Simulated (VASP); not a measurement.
# Si (Fd-3m) in VASP: single point with PBE

Aim: the single point of Si with PBE.

All numbers are computed with VASP 6.6.1; they aren't measurements. Logs are shortened: lines on timing, memory, paths and dates and some standing lists are left out, and cuts for length are marked.

## 1. The cell of the first run

Symmetry: Fd-3m, No. 227, cubic system. The conventional cell has a = 5.470 Å, b = 5.470 Å, c = 5.470 Å, α = 90.00°, β = 90.00°, γ = 90.00°. Si (site symmetry -43m) has 4 Si at 2.37 Å within 3.1 Å.

## 2. Single point, PBE

Contents of INCAR:

```
SYSTEM = Si
PREC = Accurate
ENCUT = 500
EDIFF = 1E-6
ISMEAR = 0
SIGMA = 0.01
LREAL = .False.
LASPH = .True.
NELM = 120
ALGO = Normal
ISIF = 2
LWAVE = .False.
LCHARG = .True.
GGA = PE
LELF = .True.
LVHAR = .True.
NBANDS = 46
GGA_COMPAT = .False.
```

Contents of KPOINTS:

```
regular mesh
0
Gamma
  2 2 2
  0 0 0
```

Contents of POSCAR:

```
Si
1.0
    0.0000000000      5.4700937624     -5.4700937624
    5.4700937624      5.4700937624      0.0000000000
    5.4700937624      0.0000000000     -5.4700937624
Si
16
Direct
    0.1250000000      0.1250000000      0.1250000000
    0.1250000000      0.6250000000      0.1250000000
    0.6250000000      0.1250000000      0.1250000000
    0.6250000000      0.6250000000      0.1250000000
    0.1250000000      0.1250000000      0.6250000000
    0.1250000000      0.6250000000      0.6250000000
    0.6250000000      0.1250000000      0.6250000000
    0.6250000000      0.6250000000      0.6250000000
    0.2500000000      0.7500000000      0.2500000000
    0.2500000000      0.2500000000      0.2500000000
    0.7500000000      0.7500000000      0.2500000000
    0.7500000000      0.2500000000      0.2500000000
    0.2500000000      0.7500000000      0.7500000000
    0.2500000000      0.2500000000      0.7500000000
    0.7500000000      0.7500000000      0.7500000000
    0.7500000000      0.2500000000      0.7500000000
```

Potentials or basis: VASP PAW PBE potentials, release 64 (Si).

On the command line:

```
$ cat potpaw_PBE.64/Si/POTCAR > POTCAR
$ mpirun -np 1 vasp_std > vasp.out
```

OUTCAR:

```text
SYSTEM = Si
   PREC = Accurate
   ENCUT = 500
   EDIFF = 1E-6
   ISMEAR = 0
   LREAL = .False.
   LASPH = .True.
   NELM = 120
   ISIF = 2
   GGA = PE

 ion  position               nearest neighbor table
   1  0.125  0.125  0.125-   9 2.37  12 2.37  14 2.37  10 2.37
   2  0.125  0.625  0.125-  10 2.37  11 2.37  13 2.37   9 2.37
   3  0.625  0.125  0.125-  10 2.37  11 2.37  16 2.37  12 2.37
   4  0.625  0.625  0.125-   9 2.37  12 2.37  15 2.37  11 2.37
   5  0.125  0.125  0.625-  10 2.37  13 2.37  16 2.37  14 2.37
   6  0.125  0.625  0.625-   9 2.37  14 2.37  15 2.37  13 2.37
[... 8 lines left out ...]
  15  0.750  0.750  0.750-   4 2.37   6 2.37   7 2.37   8 2.37
  16  0.750  0.250  0.750-   3 2.37   5 2.37   8 2.37   7 2.37

  LATTYP: Found a face centered cubic cell.
 ALAT       =    10.9401875248

  Lattice vectors:

 A1 = (   0.0000000000,   5.4700937624,  -5.4700937624)
 A2 = (   5.4700937624,   5.4700937624,   0.0000000000)
 A3 = (   5.4700937624,   0.0000000000,  -5.4700937624)

Analysis of symmetry for initial positions (statically):
=====================================================================
 Subroutine PRICEL returns following result:

  LATTYP: Found a face centered cubic cell.
 ALAT       =     5.4700937624

  Lattice vectors:

 A1 = (   0.0000000000,   2.7350468812,  -2.7350468812)
 A2 = (   2.7350468812,   2.7350468812,   0.0000000000)
 A3 = (   2.7350468812,   0.0000000000,  -2.7350468812)

   8 primitive cells build up your supercell.

 Routine SETGRP: Setting up the symmetry group for a
 face centered cubic supercell.

 Subroutine GETGRP returns: Found 48 space group operations
 (whereof 24 operations were pure point group operations)
 out of a pool of 48 trial point group operations.

The static configuration has the point symmetry T_d .
 The point group associated with its full space group is O_h .

Analysis of symmetry for dynamics (positions and initial velocities):
=====================================================================
 Subroutine PRICEL returns following result:

  LATTYP: Found a face centered cubic cell.
 ALAT       =     5.4700937624

  Lattice vectors:

 A1 = (   0.0000000000,   2.7350468812,  -2.7350468812)
 A2 = (   2.7350468812,   2.7350468812,   0.0000000000)
 A3 = (   2.7350468812,   0.0000000000,  -2.7350468812)

   8 primitive cells build up your supercell.

 Routine SETGRP: Setting up the symmetry group for a
 face centered cubic supercell.

 Subroutine GETGRP returns: Found 48 space group operations
 (whereof 24 operations were pure point group operations)
 out of a pool of 48 trial point group operations.

The dynamic configuration has the point symmetry T_d .
 The point group associated with its full space group is O_h .

 Subroutine INISYM returns: Found 48 space group operations
 (whereof 24 operations are pure point group operations),
 and found     8 'primitive' translations

----------------------------------------------------------------------------------------

                                     Primitive cell

  volume of cell :      40.9189

  direct lattice vectors                    reciprocal lattice vectors
     0.000000000  2.735046881 -2.735046881    -0.182812223  0.182812223 -0.182812223
     2.735046881  2.735046881  0.000000000     0.182812223  0.182812223  0.182812223
     2.735046881  0.000000000 -2.735046881     0.182812223 -0.182812223 -0.182812223

  length of vectors
     3.867940393  3.867940393  3.867940393     0.316640058  0.316640058  0.316640058

  position of ions in fractional coordinates (direct lattice)
     0.250000000  0.250000000  0.250000000
     0.500000000  0.500000000  0.500000000

  ion indices of the primitive-cell ions
   primitive index   ion index
                 1           1
                 2          10

----------------------------------------------------------------------------------------

 KPOINTS: regular mesh

Automatic generation of k-mesh.
 Grid dimensions read from file:
 generate k-points for:    2    2    2

 Generating k-lattice:

  Cartesian coordinates                     Fractional coordinates (reciprocal lattice)
    -0.045703056  0.045703056 -0.045703056     0.500000000  0.000000000  0.000000000
     0.045703056  0.045703056  0.045703056     0.000000000  0.500000000  0.000000000
     0.045703056 -0.045703056 -0.045703056     0.000000000  0.000000000  0.500000000

  Length of vectors
     0.079160015  0.079160015  0.079160015

  Shift w.r.t. Gamma in fractional coordinates (k-lattice)
     0.000000000  0.000000000  0.000000000

 Subroutine IBZKPT returns following result:
 ===========================================

 Found      3 irreducible k-points:

 Following reciprocal coordinates:
            Coordinates               Weight
  0.000000  0.000000  0.000000      1.000000
  0.500000  0.000000  0.000000      4.000000
  0.500000  0.500000  0.000000      3.000000
   k-points           NKPTS =      3   k-points in BZ     NKDIM =      3   number of bands    NBANDS=     46
   number of dos      NEDOS =    301   number of ions     NIONS =     16
   total plane-waves  NPLWV = 175616
   dimension x,y,z NGX =    56 NGY =   56 NGZ =   56
   dimension x,y,z NGXF=   112 NGYF=  112 NGZF=  112
   ions per type =              16
   NGX,Y,Z   is equivalent  to a cutoff of  12.03, 12.03, 12.03 a.u.
   NGXF,Y,Z  is equivalent  to a cutoff of  24.07, 24.07, 24.07 a.u.
 SYSTEM =  Si
   PREC   = accura    normal or accurate (medium, high low for compatibility)
   ISTART =      0    job   : 0-new  1-cont  2-samecut
   ICHARG =      2    charge: 1-file 2-atom 10-const
   ISPIN  =      1    spin polarized calculation?
   LNONCOLLINEAR =      F non collinear calculations
   LSORBIT =      F    spin-orbit coupling
   LASPH  =      T    aspherical Exc in radial PAW
   ENCUT  =  500.0 eV  36.75 Ry    6.06 a.u.  14.10 14.10 14.10*2*pi/ulx,y,z
   NELM   =    120;   NELMIN=  2; NELMDL= -5     # of ELM steps
   EDIFF  = 0.1E-05   stopping-criterion for ELM
   LREAL  =      F    real-space projection
   EDIFFG = 0.1E-04   stopping-criterion for IOM
   NSW    =      0    number of steps for IOM
   IBRION =     -1    ionic relax: 0-MD 1-quasi-New 2-CG
   NFREE  =      0    steps in history (QN), initial steepest desc. (CG)
   ISIF   =      2    stress and relaxation
   ISYM   =      2    0-nonsym 1-usesym 2-fastsym
   POTIM  = 0.5000    time-step for ionic-motion
   TEBEG  =    0.0;   TEEND  =   0.0 temperature during run
   PSTRESS=    0.0 pullay stress
   NELECT =      64.0000    total number of electrons
   NUPDOWN=      -1.0000    fix difference up-down
   EMIN   =  10.00;   EMAX   =-10.00  energy-range for DOS
   EFERMI =   0.00;   METHOD = LEGACY
   ISMEAR =     0;   SIGMA  =   0.01  broadening in eV -4-tet -1-fermi 0-gaus
   EFERMI_NEDOS =   21; number of points for ismear=-14 and -15
   IALGO  =     38    algorithm
   IMIX   =      4    mixing-type and parameters
     AMIX     =   0.40;   BMIX     =  1.00
     AMIX_MAG =   1.60;   BMIX_MAG =  1.00
  volume/ion in A,a.u.               =      20.46       138.07
  Fermi-wavevector in a.u.,A,eV,Ry     =   0.950160  1.795542 12.283393  0.902804
  Thomas-Fermi vector in A             =   2.078511
   LORBIT       =      0    0 simple, 1 ext, 2 COOP (PROOUT), +10 PAW based schemes
   GGA     = PE    functional components
   LHFCALC =     F    Hartree Fock is set to
   AEXX    =    0.0000 exact exchange contribution
   IVDW    =     0    specifies the selected vdW correction
   LEPSILON=     F    determine dielectric tensor
   LRPA    =     F    only Hartree local field effects (RPA)
 non-spin polarized calculation
 Gauss-broadening in eV      SIGMA  =   0.01
  energy-cutoff  :      500.00
  volume of cell :      327.35
 maximum number of plane-waves:      8363
   NGX = 29   NGY = 29   NGZ = 29

 number of electron      64.0000000 magnetization

 Free energy of the ion-electron system (eV)
  ---------------------------------------------------
  ext. energy  EPLUGINS =         0.00000000
  ---------------------------------------------------
  free energy    TOTEN  =       -85.32213134 eV

  energy without entropy =      -85.32213134  energy(sigma->0) =      -85.32213134

 E-fermi :   5.7060     XC(G=0):  -9.2975

 val. band max:        5.6521594170   @ k =   0.0000   0.0000   0.0000
 cond. band min:       6.3884790709   @ k =   0.0000   0.0000   0.0000
 fundamental gap:      0.7363196539
 Fermi energy:         5.7059619716

 k-point     1 :       0.0000    0.0000    0.0000
  band No.  band energies     occupation
      1      -6.1657      2.00000
      2      -3.8859      2.00000
      3      -3.8859      2.00000
      4      -3.8859      2.00000
      5      -3.8859      2.00000
      6      -2.0966      2.00000
[... 36 lines left out ...]
     43       8.1907      0.00000
     44       8.1907      0.00000

 k-point     2 :       0.5000    0.0000    0.0000
  band No.  band energies     occupation
      1      -5.3807      2.00000
      2      -5.3807      2.00000
      3      -3.5010      2.00000
      4      -3.5010      2.00000
      5      -3.5010      2.00000
      6      -3.5010      2.00000
[... 36 lines left out ...]
     43       9.1251      0.00000
     44       9.1251      0.00000

 k-point     3 :       0.5000    0.5000    0.0000
  band No.  band energies     occupation
      1      -5.1030      2.00000
      2      -5.1030      2.00000
      3      -4.1612      2.00000
      4      -4.1612      2.00000
      5      -4.1612      2.00000
      6      -4.1612      2.00000
[... 36 lines left out ...]
     43       9.9120      0.00000
     44       9.9120      0.00000
 [bands above 44 left out]

------------------------ aborting loop because EDIFF is reached ----------------------------------------

  FORCE on cell =-STRESS in cart. coord.  units (eV):
  Direction    XX          YY          ZZ          XY          YZ          ZX
  --------------------------------------------------------------------------------------
  -------------------------------------------------------------------------------------
  Total        1.0200576      1.0200576      1.0200576     -0.0000000      0.0000000      0.0000000
  in kB        4.9925335      4.9925335      4.9925335     -0.0000000      0.0000000      0.0000000
  external PRESSURE =       4.9925335 kB  Pullay stress =       0.0000000 kB

 VOLUME and BASIS-vectors are now :
 -----------------------------------------------------------------------------
  energy-cutoff  :      500.00
  volume of cell :      327.35
      direct lattice vectors                 reciprocal lattice vectors
     0.000000000  5.470093762 -5.470093762    -0.091406111  0.091406111 -0.091406111
     5.470093762  5.470093762  0.000000000     0.091406111  0.091406111  0.091406111
     5.470093762  0.000000000 -5.470093762     0.091406111 -0.091406111 -0.091406111

 POSITION                                       TOTAL-FORCE (eV/Angst)
 -----------------------------------------------------------------------------------
      1.36752      1.36752     -1.36752        -0.000000      0.000000      0.000000
      4.10257      4.10257     -1.36752        -0.000000      0.000000     -0.000000
      1.36752      4.10257     -4.10257        -0.000000      0.000000      0.000000
      4.10257      6.83762     -4.10257         0.000000      0.000000     -0.000000
      4.10257      1.36752     -4.10257         0.000000      0.000000     -0.000000
      6.83762      4.10257     -4.10257        -0.000000      0.000000      0.000000
[... 8 lines left out ...]
      8.20514      8.20514     -8.20514         0.000000     -0.000000      0.000000
      5.47009      5.47009     -8.20514         0.000000     -0.000000      0.000000
 -----------------------------------------------------------------------------------
    total drift:                               -0.000000     -0.000000     -0.000000

  FREE ENERGIE OF THE ION-ELECTRON SYSTEM (eV)
  ---------------------------------------------------
  free  energy   TOTEN  =       -85.3221313410 eV

  energy  without entropy=      -85.3221313410  energy(sigma->0) =      -85.32213134
```

Wall time 76 s (1 thread of Intel Xeon 8481C, shared host); peak memory 0.4 GiB.

What came out:

```
Free energy            : -85.3221 eV
Pressure               : 0.5 GPa
Band gap on the k mesh : 0.74 eV
```

Caveat: the k points lie up to 0.50 Å⁻¹ apart. A k mesh can miss the band edges.
